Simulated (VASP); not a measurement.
Write the native input for VASP 6.6.1 that does the following.

```
Task                   : relaxation of cell and atoms
Functional             : LDA
Potentials or basis    : VASP PAW LDA potentials, release 64 (Fe)
Cutoff                 : 600 eV
k mesh                 : 22 × 22 × 22
Occupations            : gaussian, width 0.1 eV
Spin                   : collinear spin, ferromagnetic start
Starting moments       : [2.1] μB
Target pressure        : 12.5 GPa
Dipole correction      : no
Further INCAR settings : ALGO = Normal; EDIFF = 1e-07; IBRION = 2; EDIFFG = -0.002; NSW = 100; ISIF = 3
```

The structure of Fe lies in POSCAR:

```
Fe
1.0
   -1.3549662480      1.3549662480      1.3549662480
    1.3549662480     -1.3549662480      1.3549662480
    1.3549662480      1.3549662480     -1.3549662480
Fe
1
Direct
    0.0000000000      0.0000000000      0.0000000000
```

These files were run (other wordings do the same):

INCAR

```
PREC = Accurate ; ENCUT = 600
EDIFF = 1E-7 ; ISMEAR = 0
SIGMA = 0.1 ; LREAL = False
LASPH = True ; NELM = 200
ALGO = Normal ; ISIF = 3
LWAVE = False ; LCHARG = False
ISPIN = 2 ; MAGMOM = 2.1
LORBIT = 11 ; LMAXMIX = 4
GGA = CA ; IBRION = 2
NSW = 100 ; EDIFFG = -0.002
PSTRESS = 125.0 ; GGA_COMPAT = False
NELMIN = 4
```

KPOINTS

```
Automatic mesh
0
Gamma
  22 22 22
```

Potentials or basis: VASP PAW LDA potentials, release 64 (Fe).

Launch:

```sh
$ cat potpaw_LDA.64/Fe/POTCAR > POTCAR
$ mpirun -np 1 vasp_std > vasp.out
```

It gave:

| Quantity | Value |
| --- | --- |
| Relaxed volume | 9.91 Å³/atom |
| Relaxed cell | a = 2.343 Å, b = 2.343 Å, c = 2.343 Å, α = 109.47°, β = 109.47°, γ = 109.47° |
| Space group after relaxing (to 0.1 Å) | Im-3m (No. 229) |
| Energy change on relaxing (the run minimises the enthalpy) | +3.3 meV/atom |
| Ionic steps | 3 |
| Pressure after relaxing | 12.5 GPa |
| Net moment | 1.86 μB per cell |
| Site moments | Fe +1.82 μB |
| Valence electrons inside the program's atomic spheres | Fe 7.60 |

Caveat: the cell is relaxed towards a set pressure, so the run minimises the enthalpy, not the energy.

Run time: 63 s on 1 thread of Oxide Virtual Turin-like Processor (shared host), peak memory 0.15 GiB.
